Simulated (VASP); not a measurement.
Ca7S8 (a cell with a defect): single point with PBEsol

System: Ca7S8 (a cell with a defect).

```
CELL_PARAMETERS angstrom
0.00000 5.63437 -5.63437
5.63437 5.63437 0.00000
5.63437 0.00000 -5.63437
ATOMIC_POSITIONS crystal
Ca 0.00000 0.05391 0.50000
Ca 0.51529 0.99202 0.49598
Ca 0.48471 0.50329 0.50402
Ca 0.99598 0.99202 0.01529
Ca 0.00402 0.50329 0.98471
Ca 0.50000 0.99268 0.00000
Ca 0.50000 0.51224 0.00000
S 0.24809 0.75791 0.25191
S 0.27194 0.25260 0.22806
S 0.74737 0.74166 0.24737
S 0.75375 0.25323 0.25375
S 0.24625 0.76074 0.74625
S 0.25263 0.23639 0.75263
S 0.75191 0.75791 0.74809
S 0.72806 0.25260 0.77194
```

| Item | Value |
| --- | --- |
| Program | VASP 6.6.1 |
| Task | single point |
| Functional | PBEsol |
| Potentials or basis | VASP PAW PBE potentials, release 64 (Ca_sv, S) |
| Cutoff | 400 eV |
| k mesh | 4 × 4 × 4 |
| Occupations | gaussian, width 0.05 eV |
| Spin | no spin polarisation |
| Dipole correction | no |
| Charge | -2 |
| Further INCAR settings | ALGO = Normal; EDIFF = 1e-06; NBANDS = 72; NELECT = 120.0 |

The largest force is 0.811 eV/Å.

Forces in eV/Å, atoms in the order of the input:
```
Ca  -0.574 -0.574  0.000
Ca   0.081 -0.008  0.082
Ca  -0.008  0.081 -0.082
Ca  -0.008  0.081  0.082
Ca   0.081 -0.008 -0.082
Ca   0.105  0.105  0.000
Ca  -0.030 -0.030  0.000
S    0.092  0.057  0.000
S    0.183 -0.145  0.000
S    0.093  0.093  0.056
S   -0.010 -0.010  0.107
S   -0.010 -0.010 -0.107
S    0.093  0.093 -0.056
S    0.057  0.092  0.000
S   -0.145  0.183  0.000
```

Levels at points of the mesh, in eV from the Fermi level:
| k point | band 57 | band 58 | band 59 | band 60 | band 61 | band 62 | band 63 | band 64 |
| --- | --- | --- | --- | --- | --- | --- | --- | --- |
| (0.00, 0.00, 0.00) | -0.81 | -0.24 | -0.22 | -0.21 | 1.85 | 1.88 | 1.90 | 3.71 |
| (0.50, 0.00, 0.00) | -0.98 | -0.95 | -0.47 | -0.42 | 3.07 | 3.12 | 3.17 | 3.23 |
| (0.00, 0.50, 0.00) | -0.95 | -0.93 | -0.49 | -0.45 | 3.11 | 3.19 | 3.22 | 3.25 |
| (0.50, 0.50, 0.00) | -1.00 | -0.72 | -0.63 | -0.60 | 2.28 | 3.10 | 4.13 | 4.15 |
| (0.50, 0.00, 0.50) | -1.00 | -0.75 | -0.69 | -0.62 | 2.24 | 3.28 | 4.11 | 4.19 |

Wall time 8.5 min on 1 thread of Intel(R) Xeon(R) Platinum 8488C (Sapphire Rapids), with other jobs on the host, peak memory 0.51 GiB.

Caveat: the cell carries a net charge on a neutralising background, which shifts energy and pressure; the cell is charged against a uniform background, so pressure and absolute levels hang on convention; the PAW data sets were made with another functional, which shifts forces and pressure a little.
